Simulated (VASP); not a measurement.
# Zn16Se15 (a cell with a defect) (vacancy hop of Se) in VASP: single point with PBE0

Aim: the single point of Zn16Se15 (a cell with a defect) (vacancy hop of Se) with PBE0.

Everything below comes from runs of VASP 6.6.1. Logs are shortened: lines on timing, memory, paths and dates and some standing lists are left out, and cuts for length are marked.

## Step 1: The cell of the first run

The cell holds a defect, 31 atoms: a = 9.812 Å, b = 9.812 Å, c = 9.812 Å, α = 109.47°, β = 109.47°, γ = 109.47°.

## Step 2: Single point, PBE0

Input file POSCAR:

```
Zn16Se15
1.0
   -5.6648850000      5.6648850000     -5.6648850000
    5.6648850000      5.6648850000      5.6648850000
    5.6648850000     -5.6648850000     -5.6648850000
Zn Se
16 15
Direct
   -0.0023559100     -0.0054309100     -0.0030657000
    0.0019155600      0.2490960000      0.7460987000
    0.0020133300      0.4964513000      0.4988295100
   -0.0023910100      0.7472438300      0.2442489000
    0.2526210700      0.0022713900      0.7544037400
    0.2907992700      0.2490730600      0.4988326400
    0.2526671800      0.5046928600      0.2519803600
    0.2449022400      0.7473142200     -0.0029506400
    0.4994078500      0.0412580700      0.4988993800
    0.4995920600      0.2492523600      0.2907874400
    0.4995649700      0.4964224000      0.0013663700
    0.4994796100      0.7517376300      0.7461526800
    0.7549397100      0.0023139800      0.2520128100
    0.7466918100      0.2491240000      0.0013536200
    0.7109410800      0.4605806200      0.7101096400
    0.7466645400      0.7517867800      0.4988115700
    0.0123482200      0.0064419300      0.2561364500
   -0.0002872000      0.2495337400     -0.0008826100
   -0.0123381500      0.4939653400      0.7436400200
   -0.0003250200      0.7494365400      0.4992494000
    0.2569456200      0.0065927800      0.0119321400
    0.2553000900      0.2492969500      0.7418812100
    0.2553355800      0.4921577900      0.4989971400
    0.2569024700      0.7622216700      0.2563055100
    0.4996028600      0.0050429500      0.7417776700
    0.4996560700      0.4921188300      0.2547147300
    0.4998490500      0.7493856500     -0.0008975000
    0.7423074000      0.0051011700      0.4989909100
    0.7424349700      0.2493280100      0.2547091700
    0.7442773300      0.4938908100     -0.0131562700
    0.7442339500      0.7372912500      0.7435883100
```

Input file INCAR.step1:

```
PREC = Accurate
ENCUT = 400
EDIFF = 1E-5
ISMEAR = -1
SIGMA = 0.01
LREAL = Auto
LASPH = T
NELM = 120
ALGO = Normal
ISIF = 2
LWAVE = T
LCHARG = F
GGA = PE
NBANDS = 162
GGA_COMPAT = F
```

Input file INCAR.step2:

```
PREC = Accurate
ENCUT = 400
EDIFF = 1E-6
ISMEAR = -1
SIGMA = 0.01
LREAL = Auto
LASPH = T
NELM = 120
ALGO = Normal
ISIF = 2
LWAVE = F
LCHARG = F
GGA = PE
LHFCALC = T
AEXX = 0.25
PRECFOCK = Fast
ISTART = 1
NBANDS = 162
GGA_COMPAT = F
```

Input file KPOINTS:

```
regular mesh
0
Gamma
  1 1 1
```

Potentials or basis: VASP PAW PBE potentials, release 64 (Zn, Se).

Launch:

```
$ cat potpaw_PBE.64/Zn/POTCAR potpaw_PBE.64/Se/POTCAR > POTCAR
$ cp INCAR.step1 INCAR
$ mpirun -np 1 vasp_gam > vasp.out
$ cp INCAR.step2 INCAR
$ mpirun -np 1 vasp_gam > vasp.out
```

OUTCAR:

```text
PREC = Accurate
   ENCUT = 400
   EDIFF = 1E-6
   ISMEAR = -1
   LREAL = Auto
   LASPH = T
   NELM = 120
   ISIF = 2
   GGA = PE
   LHFCALC = T
   AEXX = 0.25
   PRECFOCK = Fast
   ISTART = 1

 ion  position               nearest neighbor table
   1  0.998  0.995  0.997-  21 2.46  17 2.46  18 2.49  31 2.50
   2  0.002  0.249  0.746-  28 2.46  19 2.46  18 2.49  22 2.50
   3  0.002  0.496  0.499-  29 2.46  19 2.46  20 2.49  23 2.50
   4  0.998  0.747  0.244-  24 2.46  17 2.46  20 2.49  30 2.50
   5  0.253  0.002  0.754-  25 2.46  22 2.46  20 2.49  21 2.50
   6  0.291  0.249  0.499-  17 2.52  22 2.52  23 2.52
   7  0.253  0.505  0.252-  26 2.46  23 2.46  18 2.49  24 2.50
   8  0.245  0.747  0.997-  24 2.46  21 2.46  27 2.49  19 2.50
   9  0.499  0.041  0.499-  24 2.52  25 2.52  28 2.52
  10  0.500  0.249  0.291-  21 2.52  29 2.52  26 2.52
  11  0.500  0.496  0.001-  22 2.46  30 2.46  27 2.49  26 2.50
  12  0.499  0.752  0.746-  23 2.46  31 2.46  27 2.49  25 2.50
  13  0.755  0.002  0.252-  28 2.46  29 2.46  27 2.49  17 2.50
  14  0.747  0.249  0.001-  25 2.46  30 2.46  18 2.49  29 2.50
  15  0.711  0.461  0.710-  19 2.52  31 2.52  30 2.52
  16  0.747  0.752  0.499-  26 2.46  31 2.46  20 2.49  28 2.50
  17  0.012  0.006  0.256-   4 2.46   1 2.46  13 2.50   6 2.52
  18  1.000  0.250  0.999-   1 2.49   2 2.49  14 2.49   7 2.49
  19  0.988  0.494  0.744-   3 2.46   2 2.46   8 2.50  15 2.52
  20  1.000  0.749  0.499-   4 2.49   3 2.49   5 2.49  16 2.49
  21  0.257  0.007  0.012-   1 2.46   8 2.46   5 2.50  10 2.52
[... 8 lines left out ...]
  30  0.744  0.494  0.987-  11 2.46  14 2.46   4 2.50  15 2.52
  31  0.744  0.737  0.744-  16 2.46  12 2.46   1 2.50  15 2.52

  LATTYP: Found a body centered cubic cell.
 ALAT       =    11.3297700000

  Lattice vectors:

 A1 = (  -5.6648850000,   5.6648850000,  -5.6648850000)
 A2 = (   5.6648850000,   5.6648850000,   5.6648850000)
 A3 = (   5.6648850000,  -5.6648850000,  -5.6648850000)

Analysis of symmetry for initial positions (statically):
=====================================================================
 Subroutine PRICEL returns:
 Original cell was already a primitive cell.

 Routine SETGRP: Setting up the symmetry group for a
 body centered cubic supercell.

 Subroutine GETGRP returns: Found  1 space group operations
 (whereof  1 operations were pure point group operations)
 out of a pool of 48 trial point group operations.

The static configuration has the point symmetry C_1 .

Analysis of symmetry for dynamics (positions and initial velocities):
=====================================================================
 Subroutine PRICEL returns:
 Original cell was already a primitive cell.

 Routine SETGRP: Setting up the symmetry group for a
 body centered cubic supercell.

 Subroutine GETGRP returns: Found  1 space group operations
 (whereof  1 operations were pure point group operations)
 out of a pool of 48 trial point group operations.

The dynamic configuration has the point symmetry C_1 .

 Subroutine INISYM returns: Found  1 space group operations
 (whereof  1 operations are pure point group operations),
 and found     1 'primitive' translations

----------------------------------------------------------------------------------------

                                     Primitive cell

  volume of cell :     727.1655

  direct lattice vectors                    reciprocal lattice vectors
    -5.664885000  5.664885000 -5.664885000     0.000000000  0.088263045 -0.088263045
     5.664885000  5.664885000  5.664885000     0.088263045  0.088263045  0.000000000
     5.664885000 -5.664885000 -5.664885000     0.088263045  0.000000000 -0.088263045

  length of vectors
     9.811868639  9.811868639  9.811868639     0.124822795  0.124822795  0.124822795

  position of ions in fractional coordinates (direct lattice)
     0.997644090  0.994569090  0.996934300
     0.001915560  0.249096000  0.746098700
     0.002013330  0.496451300  0.498829510
     0.997608990  0.747243830  0.244248900
     0.252621070  0.002271390  0.754403740
     0.290799270  0.249073060  0.498832640
[... 23 lines left out ...]
     0.744277330  0.493890810  0.986843730
     0.744233950  0.737291250  0.743588310

  ion indices of the primitive-cell ions
   primitive index   ion index
                 1           1
                 2           2
                 3           3
                 4           4
                 5           5
                 6           6
[... 23 lines left out ...]
                30          30
                31          31

----------------------------------------------------------------------------------------

 KPOINTS: regular mesh

Automatic generation of k-mesh.
 Grid dimensions read from file:
 generate k-points for:    1    1    1

 Generating k-lattice:

  Cartesian coordinates                     Fractional coordinates (reciprocal lattice)
     0.000000000  0.088263045 -0.088263045     1.000000000  0.000000000  0.000000000
     0.088263045  0.088263045  0.000000000     0.000000000  1.000000000  0.000000000
     0.088263045  0.000000000 -0.088263045     0.000000000  0.000000000  1.000000000

  Length of vectors
     0.124822795  0.124822795  0.124822795

  Shift w.r.t. Gamma in fractional coordinates (k-lattice)
     0.000000000  0.000000000  0.000000000

 Subroutine IBZKPT returns following result:
 ===========================================

 Found      1 irreducible k-points:

 Following reciprocal coordinates:
            Coordinates               Weight
  0.000000  0.000000  0.000000      1.000000
   k-points           NKPTS =      1   k-points in BZ     NKDIM =      1   number of bands    NBANDS=    162
   number of dos      NEDOS =    301   number of ions     NIONS =     31
   total plane-waves  NPLWV = 262144
   dimension x,y,z NGX =    64 NGY =   64 NGZ =   64
   dimension x,y,z NGXF=   128 NGYF=  128 NGZF=  128
   ions per type =              16  15
   NGX,Y,Z   is equivalent  to a cutoff of  10.84, 10.84, 10.84 a.u.
   NGXF,Y,Z  is equivalent  to a cutoff of  21.69, 21.69, 21.69 a.u.
 SYSTEM =  unknown system
   PREC   = accura    normal or accurate (medium, high low for compatibility)
   ISTART =      1    job   : 0-new  1-cont  2-samecut
   ICHARG =      0    charge: 1-file 2-atom 10-const
   ISPIN  =      1    spin polarized calculation?
   LNONCOLLINEAR =      F non collinear calculations
   LSORBIT =      F    spin-orbit coupling
   LASPH  =      T    aspherical Exc in radial PAW
   ENCUT  =  400.0 eV  29.40 Ry    5.42 a.u.  16.00 16.00 16.00*2*pi/ulx,y,z
   NELM   =    120;   NELMIN=  2; NELMDL=  0     # of ELM steps
   EDIFF  = 0.1E-05   stopping-criterion for ELM
   LREAL  =      T    real-space projection
   EDIFFG = 0.1E-04   stopping-criterion for IOM
   NSW    =      0    number of steps for IOM
   IBRION =     -1    ionic relax: 0-MD 1-quasi-New 2-CG
   NFREE  =      0    steps in history (QN), initial steepest desc. (CG)
   ISIF   =      2    stress and relaxation
   ISYM   =      3    0-nonsym 1-usesym 2-fastsym
   POTIM  = 0.5000    time-step for ionic-motion
   TEBEG  =    0.0;   TEEND  =   0.0 temperature during run
   PSTRESS=    0.0 pullay stress
   NELECT =     282.0000    total number of electrons
   NUPDOWN=      -1.0000    fix difference up-down
   EMIN   =  10.00;   EMAX   =-10.00  energy-range for DOS
   EFERMI =   0.00;   METHOD = LEGACY
   ISMEAR =    -1;   SIGMA  =   0.01  broadening in eV -4-tet -1-fermi 0-gaus
   EFERMI_NEDOS =   21; number of points for ismear=-14 and -15
   IALGO  =     38    algorithm
   IMIX   =      1    mixing-type and parameters
     AMIX     =   0.40;   BMIX     =  1.00
     AMIX_MAG =   1.60;   BMIX_MAG =  1.00
  volume/ion in A,a.u.               =      23.46       158.30
  Fermi-wavevector in a.u.,A,eV,Ry     =   1.193842  2.256034 19.391815  1.425258
  Thomas-Fermi vector in A             =   2.329846
   LORBIT       =      0    0 simple, 1 ext, 2 COOP (PROOUT), +10 PAW based schemes
   GGA     = PE    functional components
   LHFCALC =     T    Hartree Fock is set to
   PRECFOCK=fast      Normal, Fast or Accurate (Low or Medium for compatibility)
   ENCUT4O =  -1.0   cutoff for four orbital integrals eV
   NKREDX  =     1    reduce k-point grid by
   NKREDY  =     1    reduce k-point grid by
   NKREDZ  =     1    reduce k-point grid by
   AEXX    =    0.2500 exact exchange contribution
   HFSCREEN=    0.0000 screening length (either q_TF or 0.3 A-1)
   HFSCREENC=   0.0000 screening length for correlation (either q_TF or 0.3 A-1)
   ENCUTFOCK=  -1.0 apply spherical cutoff to Coloumb kernel
   IVDW    =     0    specifies the selected vdW correction
   LEPSILON=     F    determine dielectric tensor
   LRPA    =     F    only Hartree local field effects (RPA)
 non-spin polarized calculation
  energy-cutoff  :      400.00
  volume of cell :      727.17
 maximum number of plane-waves:      6558
 NGX is ok and might be reduce to    64
  NGX = 32; NGY = 32; NGZ = 32

 number of electron     281.9999949 magnetization

 Free energy of the ion-electron system (eV)
  ---------------------------------------------------
  ext. energy  EPLUGINS =         0.00000000
  ---------------------------------------------------
  free energy    TOTEN  =      -120.54976540 eV

  energy without entropy =     -120.54976540  energy(sigma->0) =     -120.54976540

 E-fermi :   0.3986     XC(G=0):  -7.2754

 val. band max:        0.1446536552   @ k =   0.0000   0.0000   0.0000
 cond. band min:       4.1657197338   @ k =   0.0000   0.0000   0.0000
 fundamental gap:      4.0210660786
 Fermi energy:         0.3985717767

 k-point     1 :       0.0000    0.0000    0.0000
  band No.  band energies     occupation
      1     -13.8975      2.00000
      2     -13.1711      2.00000
      3     -13.1699      2.00000
      4     -13.1697      2.00000
      5     -13.1247      2.00000
      6     -13.1234      2.00000
[... 145 lines left out ...]
    152       6.4011      0.00000
    153       6.4013      0.00000
 [bands above 153 left out]

------------------------ aborting loop because EDIFF is reached ----------------------------------------

  FORCE on cell =-STRESS in cart. coord.  units (eV):
  Direction    XX          YY          ZZ          XY          YZ          ZX
  --------------------------------------------------------------------------------------
  -------------------------------------------------------------------------------------
  Total       -8.0108521     -8.0120707     -8.0233146      0.0970944     -0.1220323     -0.1115264
  in kB      -17.6504592    -17.6531442    -17.6779181      0.2139298     -0.2688761     -0.2457283
  external PRESSURE =     -17.6605072 kB  Pullay stress =       0.0000000 kB

 VOLUME and BASIS-vectors are now :
 -----------------------------------------------------------------------------
  energy-cutoff  :      400.00
  volume of cell :      727.17
      direct lattice vectors                 reciprocal lattice vectors
    -5.664885000  5.664885000 -5.664885000     0.000000000  0.088263045 -0.088263045
     5.664885000  5.664885000  5.664885000     0.088263045  0.088263045  0.000000000
     5.664885000 -5.664885000 -5.664885000     0.088263045  0.000000000 -0.088263045

 POSITION                                       TOTAL-FORCE (eV/Angst)
 -----------------------------------------------------------------------------------
      5.63010      5.63814     -5.66494         0.004388      0.003450     -0.008537
      5.62681     -2.80461     -2.82631         0.005060     -0.002304      0.007344
      5.62675     -0.00207     -0.02488         0.004377     -0.007646      0.004048
     -0.03465      8.50075     -2.80193         0.003762      0.007324     -0.004426
      2.85541     -2.82967     -5.69181        -0.005590      0.008791      0.007119
      2.58946      0.23249     -3.06220         0.068472     -0.063210      0.063833
[... 23 lines left out ...]
      4.17195      1.42372     -7.00877         0.001174     -0.013879      0.003508
      4.17301      4.18033     -4.25167        -0.001889     -0.003063      0.011626
 -----------------------------------------------------------------------------------
    total drift:                               -0.003541     -0.000053      0.001099

  FREE ENERGIE OF THE ION-ELECTRON SYSTEM (eV)
  ---------------------------------------------------
  free  energy   TOTEN  =      -120.5497654040 eV

  energy  without entropy=     -120.5497654040  energy(sigma->0) =     -120.54976540
```

It took 12 min on 1 thread of Intel Xeon Platinum 8259CL at 2.50GHz (Skylake/Cascade Lake), shared host; peak memory 0.7 GiB.

What came out:

```yaml
Free_energy: -120.5498 eV
Pressure: -1.8 GPa
Largest_force: 0.114 eV/Å
Band_gap_on_the_k_mesh: 4.02 eV
```

Forces on the atoms (eV/Å):
```
Zn   0.004  0.003 -0.009
Zn   0.005 -0.002  0.007
Zn   0.004 -0.008  0.004
Zn   0.004  0.007 -0.004
Zn  -0.006  0.009  0.007
Zn   0.068 -0.063  0.064
Zn  -0.005 -0.006 -0.008
Zn   0.008  0.005 -0.005
Zn  -0.066 -0.064 -0.068
Zn  -0.066  0.067  0.066
Zn  -0.007  0.005  0.004
Zn  -0.009 -0.004 -0.005
Zn   0.008 -0.005  0.006
Zn  -0.004  0.006  0.007
Zn   0.064  0.060 -0.064
Zn  -0.004 -0.008 -0.005
Se  -0.011  0.001 -0.003
Se  -0.009 -0.001  0.008
Se  -0.011 -0.005  0.002
Se  -0.013 -0.002  0.009
Se   0.008 -0.020 -0.004
Se  -0.002  0.003 -0.018
Se  -0.002  0.019 -0.004
Se   0.004  0.000  0.015
Se   0.019  0.004  0.002
Se   0.020  0.000 -0.002
Se  -0.012  0.000  0.004
Se   0.003  0.017 -0.002
Se   0.007 -0.001 -0.022
Se   0.001 -0.014  0.004
Se  -0.002 -0.003  0.012
```

Levels at points of the mesh, in eV from the valence-band top:
```
           k point  band 137  band 138  band 139  band 140  band 141  band 142  band 143  band 144  band 145  band 146
(0.00, 0.00, 0.00)     -0.65     -0.64      0.00      0.00      0.00      4.02      4.41      4.42      4.42      4.73
```

Caveat: the k points lie up to 0.78 Å⁻¹ apart; the PAW data sets were made with another functional, which shifts forces and pressure a little.
